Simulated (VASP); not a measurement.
Here is a VASP 6.6.1 calculation.

File INCAR:

```
  PREC = Accurate
  ENCUT = 520
  EDIFF = 1E-6
  ISMEAR = 0
  SIGMA = 0.1
  LREAL = F
  LASPH = T
  NELM = 100
  ALGO = Normal
  ISIF = 2
  LWAVE = F
  LCHARG = F
  GGA = PE
  NBANDS = 26
```

The input KPOINTS:

```
Automatic mesh
0
Gamma
  10 10 10
```

Contents of POSCAR:

```
YB7
1.0
    0.0000000000      3.3498998446      3.3498998446
    3.3498998446      0.0000000000      3.3498998446
    3.3498998446      3.3498998446      0.0000000000
Y B
1 7
Direct
    0.0000000000      0.0000000000      0.0000000000
    0.5000000000      0.5000000000      0.5000000000
    0.0000000000      0.5000000000      0.0000000000
    0.5000000000      0.0000000000      0.0000000000
    0.0000000000      0.5000000000      0.5000000000
    0.5000000000      0.0000000000      0.5000000000
    0.0000000000      0.0000000000      0.5000000000
    0.5000000000      0.5000000000      0.0000000000
```

Potentials or basis: VASP PAW PBE potentials, release 64 (Y_sv, B).

Launch:

```sh
$ cat potpaw_PBE.64/Y_sv/POTCAR potpaw_PBE.64/B/POTCAR > POTCAR
$ mpirun -np 1 vasp_std > vasp.out
```

Problem. Predict the pressure.

Solution. -0.4 GPa.

Problem. What does it give for the band gap on the k mesh?

Solution. Zero (bands 16 and 17 overlap by 2.35 eV).

The PBE single point behind this (8 atoms in its input) needed 2.1 min (wall time) on one MPI rank of Intel Xeon 8481C. The host was shared, so the time is rough.
